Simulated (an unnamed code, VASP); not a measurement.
**One calculation of V, two programs**

```xyz
2
Lattice="0.0000 2.7335 2.7335 2.7335 0.0000 2.7335 2.7335 2.7335 0.0000" Properties=species:S:1:pos:R:3 pbc="T T T"
V     0.0000    0.0000    0.0000
V     1.3667    1.3667    1.3667
```

Alike in both runs: task electric field gradients; functional PBE; k mesh 10 × 10 × 10; occupations fermi-dirac, width 0.08 eV; collinear spin.

|  | VASP | unnamed code |
| --- | --- | --- |
| version | VASP 6.6.1 | unnamed code |
| potentials or method | VASP PAW PBE potentials, release 64 (V_sv), cutoff 520 eV | all-electron PAW with datasets made for the crystal, scalar-relativistic |

VASP gave:

| Property | Result |
| --- | --- |
| pressure (GPa) | 0.3 |
| net moment per atom (μB) | 1.87 |
| size of the moment on the site where the two differ most (μB) | 1.70 |

Estimate the unnamed code's values.

pressure (GPa): 0.0; net moment per atom (μB): 1.87; size of the moment on the site where the two differ most (μB): 1.44.

Site moments also hang on the region over which each program counts them. The unnamed code ran all-electron here, and VASP with PAW potentials.

Time and hardware:

- unnamed code: 22 s of wall time on 1 thread (processor not recorded), started by `dft run input.yaml --threads 1 --pin off --max-ram 3072MiB --backend cpu --events-out ev --progress --plain --runs-dir out`.

Each time is that of a single run on a host shared with other jobs, which can slow it. A time includes anything else that the run computed. The unnamed code was a development build.
